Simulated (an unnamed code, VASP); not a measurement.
# S in VASP and in the unnamed code

```
S
1.0
     3.48824    0.00000    0.00000
    -1.74412    3.02090    0.00000
     0.00000    0.00000   11.25025
S
4
Cartesian
  0.0000 0.0000 0.0000
  0.0000 0.0000 5.6251
  0.0000 2.0139 8.4377
  1.7441 1.0070 2.8126
```

Alike in both runs: task single point; functional r2SCAN; k mesh 6 × 6 × 2; occupations gaussian, width 0.1 eV; no spin polarisation.

|  | VASP | unnamed code |
| --- | --- | --- |
| version | VASP 6.6.1 | unnamed code |
| potentials or method | VASP PAW PBE potentials, release 64 (S) | scalar-relativistic, plane waves, PAW |
| plane-wave cutoff (eV) | 520 | 500 |
| valence electrons in the cell | 24 | 24 |

VASP gave:

* gap on the k mesh at the Fermi level (eV): none
* pressure (GPa): -12.3
* traceless stress, the component that is largest in VASP (GPa): -1.87

Question: What did the unnamed code give for the same quantities?

Answer: gap on the k mesh at the Fermi level (eV): none; pressure (GPa): -12.2; traceless stress, the component that is largest in VASP (GPa): -1.87.

VASP's potentials were made for PBE, not for r2SCAN. A gap of «none» marks a metal or a gap that the smearing closes.
